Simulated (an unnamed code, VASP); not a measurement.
**K in VASP and in the unnamed code**

```xyz
2
Lattice="4.7009 0.0000 0.0000 -2.3504 4.0711 0.0000 0.0000 0.0000 7.6768" Properties=species:S:1:pos:R:3 pbc="T T T"
K     0.0000    2.7140    1.9192
K     2.3504    1.3570    5.7576
```

Alike in both runs: task single point; functional r2SCAN; k mesh 9 × 9 × 5; occupations fermi-dirac, width 0.1 eV; no spin polarisation.

|  | VASP | unnamed code |
| --- | --- | --- |
| version | VASP 6.6.1 | unnamed code |
| potentials or method | VASP PAW PBE potentials, release 64 (K_sv) | plane waves (500 eV) with PAW, scalar-relativistic |
| plane-wave cutoff (eV) | 520 | 500 |
| valence electrons in the cell | 18 | 18 |

```tsv
	VASP	unnamed code	unnamed code less VASP
pressure (GPa)	0.2	0.2	+0.02
traceless stress, the component that is largest in VASP (GPa)	0.05	0.05	0.000
```

VASP's potentials were made for PBE, not for r2SCAN.

How long it took:

- unnamed code: 17 s of wall time on 1 thread of an Intel Xeon Platinum 8259CL (Skylake/Cascade Lake), started by `dft run input.yaml --threads 1 --pin off --max-ram 3584MiB --backend cpu --events-out ev --progress --plain --runs-dir out`.

Each time is that of a single run on a shared host, so it is rough. A run may also have computed things that aren't shown. The unnamed code was a development build. These times show the scale of the cost.
